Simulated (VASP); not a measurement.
# Nb2PtSe5 (P3m1) in VASP: a series of runs, part 2 of 2

VASP 6.6.1.

### 3 Relaxation of cell and atoms, PBE

This run uses another cell than the first one, of 22.37 Å³/atom.

INCAR

```
PREC = Accurate
ENCUT = 600
EDIFF = 1E-7
ISMEAR = 0
SIGMA = 0.15
LREAL = False
LASPH = True
NELM = 80
ALGO = Normal
ISIF = 3
LWAVE = False
LCHARG = False
GGA = PE
IBRION = 2
NSW = 36
EDIFFG = -0.08
```

KPOINTS

```
regular mesh
0
Gamma
  4 4 1
```

POSCAR

```
Nb2PtSe5
1.0
    3.5500000000      0.0000000000      0.0000000000
   -1.7750000000      3.0743901800      0.0000000000
    0.0000000000      0.0000000000     16.4000000000
Nb Pt Se
2 1 5
Direct
    0.3333333300      0.6666666700      0.1020000000
    0.3333333300      0.6666666700      0.5120000000
    0.0000000000      0.0000000000      0.7000000000
    0.0000000000      0.0000000000      0.0000000000
    0.0000000000      0.0000000000      0.2050000000
    0.3333333300      0.6666666700      0.7850000000
    0.6666666700      0.3333333300      0.6150000000
    0.6666666700      0.3333333300      0.4100000000
```

Potentials or basis: VASP PAW PBE potentials, release 64 (Nb_sv, Pt, Se).

Started as:

```bash
cat potpaw_PBE.64/Nb_sv/POTCAR potpaw_PBE.64/Pt/POTCAR potpaw_PBE.64/Se/POTCAR > POTCAR
mpirun -np 1 vasp_std > vasp.out
```

OUTCAR:

```text
PREC = Accurate
   ENCUT = 600
   EDIFF = 1E-7
   ISMEAR = 0
   LREAL = False
   LASPH = True
   NELM = 80
   ISIF = 3
   GGA = PE
   IBRION = 2
   NSW = 36
   EDIFFG = -0.08

 ion  position               nearest neighbor table
   1  0.333  0.667  0.102-   4 2.65   4 2.65   4 2.65   5 2.66   5 2.66   5 2.66
   2  0.333  0.667  0.512-   8 2.65   8 2.65   8 2.65   7 2.66   7 2.66   7 2.66
   3  0.000  0.000  0.700-   6 2.48   7 2.48   6 2.48   7 2.48   6 2.48   7 2.48
   4  0.000  0.000  0.000-   1 2.65   1 2.65   1 2.65
   5  0.000  0.000  0.205-   1 2.66   1 2.66   1 2.66
   6  0.333  0.667  0.785-   3 2.48   3 2.48   3 2.48
   7  0.667  0.333  0.615-   3 2.48   3 2.48   3 2.48   2 2.66   2 2.66   2 2.66
   8  0.667  0.333  0.410-   2 2.65   2 2.65   2 2.65

  LATTYP: Found a hexagonal cell.
 ALAT       =     3.5500000000
 C/A-ratio  =     4.6197183099

  Lattice vectors:

 A1 = (   3.5500000000,   0.0000000000,   0.0000000000)
 A2 = (  -1.7750000000,   3.0743901800,   0.0000000000)
 A3 = (   0.0000000000,   0.0000000000,  16.4000000000)

Analysis of symmetry for initial positions (statically):
=====================================================================
 Subroutine PRICEL returns:
 Original cell was already a primitive cell.

 Routine SETGRP: Setting up the symmetry group for a
 hexagonal supercell.

 Subroutine GETGRP returns: Found  6 space group operations
 (whereof  6 operations were pure point group operations)
 out of a pool of 24 trial point group operations.

The static configuration has the point symmetry C_3v.

Analysis of symmetry for dynamics (positions and initial velocities):
=====================================================================
 Subroutine PRICEL returns:
 Original cell was already a primitive cell.

 Routine SETGRP: Setting up the symmetry group for a
 hexagonal supercell.

 Subroutine GETGRP returns: Found  6 space group operations
 (whereof  6 operations were pure point group operations)
 out of a pool of 24 trial point group operations.

The dynamic configuration has the point symmetry C_3v.

 Subroutine INISYM returns: Found  6 space group operations
 (whereof  6 operations are pure point group operations),
 and found     1 'primitive' translations

----------------------------------------------------------------------------------------

                                     Primitive cell

  volume of cell :     178.9910

  direct lattice vectors                    reciprocal lattice vectors
     3.550000000  0.000000000  0.000000000     0.281690141  0.162633879  0.000000000
    -1.775000000  3.074390180  0.000000000     0.000000000  0.325267758  0.000000000
     0.000000000  0.000000000 16.400000000     0.000000000  0.000000000  0.060975610

  length of vectors
     3.550000000  3.549999997 16.400000000     0.325267757  0.325267758  0.060975610

  position of ions in fractional coordinates (direct lattice)
     0.333333330  0.666666670  0.102000000
     0.333333330  0.666666670  0.512000000
     0.000000000  0.000000000  0.700000000
     0.000000000  0.000000000  0.000000000
     0.000000000  0.000000000  0.205000000
     0.333333330  0.666666670  0.785000000
     0.666666670  0.333333330  0.615000000
     0.666666670  0.333333330  0.410000000

  ion indices of the primitive-cell ions
   primitive index   ion index
                 1           1
                 2           2
                 3           3
                 4           4
                 5           5
                 6           6
                 7           7
                 8           8

----------------------------------------------------------------------------------------

 KPOINTS: regular mesh

Automatic generation of k-mesh.
 Grid dimensions read from file:
 generate k-points for:    4    4    1

 Generating k-lattice:

  Cartesian coordinates                     Fractional coordinates (reciprocal lattice)
     0.070422535  0.040658470  0.000000000     0.250000000  0.000000000  0.000000000
     0.000000000  0.081316939  0.000000000     0.000000000  0.250000000  0.000000000
     0.000000000  0.000000000  0.060975610     0.000000000  0.000000000  1.000000000

  Length of vectors
     0.081316939  0.081316939  0.060975610

  Shift w.r.t. Gamma in fractional coordinates (k-lattice)
     0.000000000  0.000000000  0.000000000

 Subroutine IBZKPT returns following result:
 ===========================================

 Found      4 irreducible k-points:

 Following reciprocal coordinates:
            Coordinates               Weight
  0.000000  0.000000  0.000000      1.000000
  0.250000  0.000000  0.000000      6.000000
  0.500000  0.000000  0.000000      3.000000
  0.250000  0.250000  0.000000      6.000000
   k-points           NKPTS =      4   k-points in BZ     NKDIM =      4   number of bands    NBANDS=     39
   number of dos      NEDOS =    301   number of ions     NIONS =      8
   total plane-waves  NPLWV = 109760
   dimension x,y,z NGX =    28 NGY =   28 NGZ =  140
   dimension x,y,z NGXF=    56 NGYF=   56 NGZF=  280
   ions per type =               2   1   5
   NGX,Y,Z   is equivalent  to a cutoff of  13.11, 13.11, 14.19 a.u.
   NGXF,Y,Z  is equivalent  to a cutoff of  26.22, 26.22, 28.38 a.u.
 SYSTEM =  unknown system
   PREC   = accura    normal or accurate (medium, high low for compatibility)
   ISTART =      0    job   : 0-new  1-cont  2-samecut
   ICHARG =      2    charge: 1-file 2-atom 10-const
   ISPIN  =      1    spin polarized calculation?
   LNONCOLLINEAR =      F non collinear calculations
   LSORBIT =      F    spin-orbit coupling
   LASPH  =      T    aspherical Exc in radial PAW
   ENCUT  =  600.0 eV  44.10 Ry    6.64 a.u.   7.09  7.09 32.75*2*pi/ulx,y,z
   NELM   =     80;   NELMIN=  2; NELMDL= -5     # of ELM steps
   EDIFF  = 0.1E-06   stopping-criterion for ELM
   LREAL  =      F    real-space projection
   EDIFFG = -.8E-01   stopping-criterion for IOM
   NSW    =     36    number of steps for IOM
   IBRION =      2    ionic relax: 0-MD 1-quasi-New 2-CG
   NFREE  =      1    steps in history (QN), initial steepest desc. (CG)
   ISIF   =      3    stress and relaxation
   ISYM   =      2    0-nonsym 1-usesym 2-fastsym
   POTIM  = 0.5000    time-step for ionic-motion
   TEBEG  =    0.0;   TEEND  =   0.0 temperature during run
   PSTRESS=    0.0 pullay stress
   NELECT =      66.0000    total number of electrons
   NUPDOWN=      -1.0000    fix difference up-down
   EMIN   =  10.00;   EMAX   =-10.00  energy-range for DOS
   EFERMI =   0.00;   METHOD = LEGACY
   ISMEAR =     0;   SIGMA  =   0.15  broadening in eV -4-tet -1-fermi 0-gaus
   EFERMI_NEDOS =   21; number of points for ismear=-14 and -15
   IALGO  =     38    algorithm
   IMIX   =      4    mixing-type and parameters
     AMIX     =   0.40;   BMIX     =  1.00
     AMIX_MAG =   1.60;   BMIX_MAG =  1.00
  volume/ion in A,a.u.               =      22.37       150.99
  Fermi-wavevector in a.u.,A,eV,Ry     =   1.173940  2.218424 18.750653  1.378134
  Thomas-Fermi vector in A             =   2.310345
   LORBIT       =      0    0 simple, 1 ext, 2 COOP (PROOUT), +10 PAW based schemes
   GGA     = PE    functional components
   LHFCALC =     F    Hartree Fock is set to
   AEXX    =    0.0000 exact exchange contribution
   IVDW    =     0    specifies the selected vdW correction
   LEPSILON=     F    determine dielectric tensor
   LRPA    =     F    only Hartree local field effects (RPA)
 conjugate gradient relaxation of ions
 non-spin polarized calculation
 Gauss-broadening in eV      SIGMA  =   0.15
  energy-cutoff  :      600.00
  volume of cell :      178.99
 maximum number of plane-waves:      5982
   NGX = 15   NGY = 15   NGZ = 65

--------------------------------------- Ionic step        1  -------------------------------------------

 number of electron      65.9999998 magnetization

 Free energy of the ion-electron system (eV)
  ---------------------------------------------------
  ext. energy  EPLUGINS =         0.00000000
  ---------------------------------------------------
  free energy    TOTEN  =       -47.87269158 eV

  energy without entropy =      -47.77533690  energy(sigma->0) =      -47.82401424

 E-fermi :   5.6969     XC(G=0): -10.1342

 val. band max:        5.6233820555   @ k =   0.2500   0.0000   0.0000
 cond. band min:       5.7568090957   @ k =   0.2500   0.2500   0.0000
 fundamental gap:      0.1334270402
 Fermi energy:         5.6968762575

 k-point     1 :       0.0000    0.0000    0.0000
  band No.  band energies     occupation
      1     -49.6527      2.00000
      2     -49.4723      2.00000
      3     -25.7596      2.00000
      4     -25.6418      2.00000
      5     -25.6418      2.00000
      6     -25.4856      2.00000
[... 276 lines left out ...]
  FREE ENERGIE OF THE ION-ELECTRON SYSTEM (eV)
  ---------------------------------------------------
  free  energy   TOTEN  =       -48.1853789644 eV

  energy  without entropy=      -48.0931447466  energy(sigma->0) =      -48.13926186

[... ionic steps 4 to 21 ...]

--------------------------------------- Ionic step       22  -------------------------------------------

 number of electron      66.0000004 magnetization

------------------------ aborting loop because EDIFF is reached ----------------------------------------
[... 79 lines left out ...]
--------------------------------------- Ionic step       24  -------------------------------------------

 number of electron      66.0000003 magnetization

 Free energy of the ion-electron system (eV)
  ---------------------------------------------------
  ext. energy  EPLUGINS =         0.00000000
  ---------------------------------------------------
  free energy    TOTEN  =       -48.63901819 eV

  energy without entropy =      -48.52236596  energy(sigma->0) =      -48.58069208

 E-fermi :   4.7602     XC(G=0):  -9.7240

 val. band max:        4.7283982294   @ k =   0.2500   0.0000   0.0000
 cond. band min:       4.8098542001   @ k =   0.2500   0.2500   0.0000
 fundamental gap:      0.0814559708
 Fermi energy:         4.7601940366

 k-point     1 :       0.0000    0.0000    0.0000
  band No.  band energies     occupation
      1     -50.3407      2.00000
      2     -50.2780      2.00000
      3     -26.3714      2.00000
      4     -26.3527      2.00000
      5     -26.3232      2.00000
      6     -26.3232      2.00000
[... 192 lines left out ...]
  FREE ENERGIE OF THE ION-ELECTRON SYSTEM (eV)
  ---------------------------------------------------
  free  energy   TOTEN  =       -48.6390181948 eV

  energy  without entropy=      -48.5223659575  energy(sigma->0) =      -48.58069208

 reached required accuracy - stopping structural energy minimisation
```

It took 11 min on 1 thread of Intel Xeon 6975P-C (Granite Rapids), shared host; peak memory 0.36 GiB.

Results:

- Free energy: -48.6390 eV
- Relaxed volume: 24.08 Å³/atom
- Relaxed cell: a = 3.522 Å, b = 3.522 Å, c = 17.925 Å, α = 90.00°, β = 90.00°, γ = 120.00°
- Space group after relaxing (to 0.1 Å): P3m1 (No. 156)
- Energy gained by relaxing: 95.8 meV/atom
- Ionic steps: 24
- Pressure after relaxing: -0.1 GPa
- Largest force after relaxing: 0.069 eV/Å
- Band gap on the k mesh: zero (bands 33 and 34 overlap by 1.03 eV)

Forces in eV/Å, atoms in the order of the input:
```
Nb   0.000  0.000  0.012
Nb   0.000  0.000  0.044
Pt   0.000  0.000  0.002
Se   0.000  0.000 -0.048
Se   0.000  0.000 -0.005
Se   0.000  0.000  0.069
Se   0.000  0.000 -0.014
Se   0.000  0.000 -0.060
```

The path:
```
step  energy change (eV)  largest force (eV/Å)  pressure (GPa)  volume (Å³)
   1              0.0000                1.7486            2.89       178.99
   2             -0.3127                0.9440           -3.13       189.62
   3             -0.3127                0.9380           -3.08       189.50
   4             -0.5382                0.9570            0.67       184.32
   5             -0.5407                1.1010            1.19       183.71
   6             -0.6397                0.3937            0.51       185.35
   7             -0.6536                0.3381            0.37       186.19
   8             -0.6544                0.3600            0.35       186.38
   9             -0.6831                0.5145           -0.09       188.10
  10             -0.7017                0.7729           -0.98       192.28
  11             -0.7054                0.6349           -0.69       190.82
  12             -0.7188                0.5169           -0.34       190.87
  13             -0.7255                0.4933            0.10       190.92
  14             -0.7329                0.3381            0.07       191.07
  15             -0.7426                0.2852           -0.02       191.50
  16             -0.7471                0.2065           -0.08       191.53
  17             -0.7548                0.2135           -0.23       191.63
  18             -0.7556                0.2848           -0.29       191.67
  19             -0.7591                0.1887            0.18       191.02
  20             -0.7594                0.1532            0.35       190.79
  21             -0.7621                0.1043            0.22       191.28
  22             -0.7645                0.1555           -0.03       192.31
  23             -0.7660                0.0816           -0.09       192.46
  24             -0.7663                0.0686           -0.13       192.60
```

Final structure:
```
Nb Pt Se
1.0
     3.52239    0.00000    0.00000
    -1.76120    3.05048    0.00000
     0.00000    0.00000   17.92481
Nb Pt Se
2 1 5
Direct
  0.33333 0.66667 0.10133
  0.33333 0.66667 0.49891
  0.00000 0.00000 0.72767
  0.00000 0.00000 0.00821
  0.00000 0.00000 0.19436
  0.33333 0.66667 0.79745
  0.66667 0.33333 0.59367
  0.66667 0.33333 0.40742
```

Caveat: the k points lie up to 0.51 Å⁻¹ apart in the final cell, too coarse for converged energies and pressures of a metal; spin-orbit coupling is left out, which moves the levels of the heavy elements; this functional lacks dispersion, which binds the layers, so the pressure and a relaxed spacing across them are unreliable; the relaxation stopped at a loose force limit of 0.08 eV/Å, so its end isn't a converged minimum.

### 4 Single point, PBE

This run uses another cell than the first one, of 22.88 Å³/atom.

INCAR

```
SYSTEM = Nb2PtSe5
PREC = Accurate ; ENCUT = 520
EDIFF = 1E-6 ; ISMEAR = 0
SIGMA = 0.1 ; LREAL = .False.
LASPH = .True. ; NELM = 60
ALGO = Normal ; ISIF = 2
LWAVE = .False. ; LCHARG = .False.
GGA = PE ; NBANDS = 43
```

KPOINTS

```
Automatic mesh
0
Gamma
  12 12 2
  0 0 0
```

POSCAR

```
Nb2PtSe5
1.0
    3.5267701434      0.0000000000      0.0000000000
   -1.7633850717      3.0542725375      0.0000000000
    0.0000000000      0.0000000000     16.9918519835
Nb Pt Se
2 1 5
Direct
    0.3333333333      0.6666666667      0.1013391538
    0.3333333333      0.6666666667      0.4907416459
    0.0000000000      0.0000000000      0.7381602500
    0.0000000000      0.0000000000      1.0034554217
    0.0000000000      0.0000000000      0.1983969787
    0.3333333333      0.6666666667      0.8111489577
    0.6666666667      0.3333333333      0.5905886566
    0.6666666667      0.3333333333      0.3951689356
```

Started as:

```bash
cat potpaw_PBE.64/Nb_sv/POTCAR potpaw_PBE.64/Pt/POTCAR potpaw_PBE.64/Se/POTCAR > POTCAR
mpirun -np 1 vasp_std > vasp.out
```

Run time: 4.5 min. Hardware: 1 thread of Intel Xeon 6975P-C (Granite Rapids), shared host; peak memory 0.47 GiB.

It converged, with:

```
Free energy            : -48.7174 eV
Pressure               : 0.0 GPa
Largest force          : 0.022 eV/Å
Band gap on the k mesh : zero (bands 33 and 34 overlap by 1.23 eV)
```

Forces on the atoms (eV/Å):
```
Nb   0.000  0.000 -0.004
Nb   0.000  0.000  0.011
Pt   0.000  0.000 -0.022
Se   0.000  0.000  0.003
Se   0.000  0.000  0.002
Se   0.000  0.000  0.020
Se   0.000  0.000 -0.003
Se   0.000  0.000 -0.007
```

Levels at points of the mesh, in eV from the Fermi level:
```csv
k point,band 29,band 30,band 31,band 32,band 33,band 34,band 35,band 36,band 37,band 38
"(0.00, 0.00, 0.00)",-1.04,-1.04,-0.41,0.28,1.02,1.39,1.39,2.58,2.58,2.76
"(0.50, 0.00, 0.00)",-1.44,-1.23,-1.08,-0.94,-0.29,-0.14,0.32,1.99,2.34,2.36
"(0.00, 0.00, 0.50)",-1.04,-1.04,-1.04,0.60,0.94,1.39,1.39,2.58,2.58,2.76
"(0.50, 0.00, 0.50)",-1.45,-1.22,-1.01,-0.95,-0.33,-0.13,0.33,1.97,2.34,2.36
```

Caveat: spin-orbit coupling is left out, which moves the levels of the heavy elements; this functional lacks dispersion, which binds the layers, so the pressure and a relaxed spacing across them are unreliable.

### 5 Summary

| task | cell | k mesh | cutoff (eV) | smearing | gap on the mesh (eV) | pressure (GPa) | largest force (eV/Å) |
| --- | --- | --- | --- | --- | --- | --- | --- |
| single point | a = 3.521, b = 3.521, c = 16.803 Å, angles 90.0, 90.0, 120.0°, 8 atoms, atomic positions A | 4 × 4 × 1 | 520 | gaussian 0.15 eV | none | 0.0 | 0.07 |
| relaxation of cell and atoms | relaxed from a = 3.550, b = 3.550, c = 16.400 Å, angles 90.0, 90.0, 120.0°, 8 atoms, atomic positions B | 4 × 4 × 1 | 600 | gaussian 0.15 eV | none | -0.1 | 0.07 |
| single point | a = 3.527, b = 3.527, c = 16.992 Å, angles 90.0, 90.0, 120.0°, 8 atoms, atomic positions C | 12 × 12 × 2 | 520 | gaussian 0.1 eV | none | 0.0 | 0.02 |

Alike in all rows: level PBE; potentials or basis VASP PAW PBE potentials, release 64 (Nb_sv, Pt, Se); no spin polarisation.

Caveats: some runs use coarse meshes; spin-orbit coupling is left out, which moves the levels of the heavy elements; this functional lacks dispersion, which binds the layers, so the pressure and a relaxed spacing across them are unreliable; the relaxation stopped at a loose force limit of 0.08 eV/Å, so its end isn't a converged minimum (at least some runs).

Absolute energies hang on the potentials; compare differences alone.
